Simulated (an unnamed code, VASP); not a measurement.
**HfSi2: VASP beside the unnamed code**

```
Hf Si
1.0
     1.82809   -7.29381    0.00000
     1.82809    7.29381    0.00000
     0.00000    0.00000    3.64227
Hf Si
2 4
Direct
  0.89426 0.10574 0.25000
  0.10574 0.89426 0.75000
  0.55313 0.44687 0.25000
  0.44687 0.55313 0.75000
  0.25026 0.74974 0.25000
  0.74974 0.25026 0.75000
```

Alike in both runs: functional r2SCAN; k mesh 10 × 10 × 10; occupations gaussian, width 0.1 eV; no spin polarisation.

The unnamed code relaxed the structure, and its values are those at the end. VASP's run is a single point on that final structure, the one shown.

```csv
,VASP,unnamed code
version,VASP 6.6.1,unnamed code
potentials or method,"VASP PAW PBE potentials, release 64 (Hf_pv, Si)","scalar-relativistic, plane waves, PAW"
plane-wave cutoff (eV),550,500
valence electrons in the cell,36,68
```

```tsv
	VASP	unnamed code	unnamed code less VASP
gap on the k mesh at the Fermi level (eV)	none	none	-
pressure (GPa)	-0.1	0.0	+0.12
rms of the force components (eV/Å)	0.009	0.002	-0.0072
```

VASP's potentials were made for PBE, not for r2SCAN. A gap of «none» marks a metal or a gap that the smearing closes. VASP's potentials hold 36 valence electrons a cell and the unnamed code's 68, so a difference there can come from the potentials and not from the codes.

Neither program's run includes spin-orbit coupling.

How long it took:

|  | VASP | unnamed code |
| --- | --- | --- |
| wall time | not given | 9.7 min |
| run on | 1 core | 2 threads |
| processor | AMD EPYC 9R45 (Zen 5) | AMD EPYC (Zen 3) |
| launch command | `mpirun -np 1 vasp_std > vasp.out` | `dft run input.yaml --threads 2 --pin off --max-ram 5120MiB --backend cpu --events-out ev --progress --plain --runs-dir out` |

Each run was timed once on a shared host, so it is rough. The unnamed code's time covers its whole relaxation, of 5 steps. The unnamed code was a development build. These times show the scale of the cost.
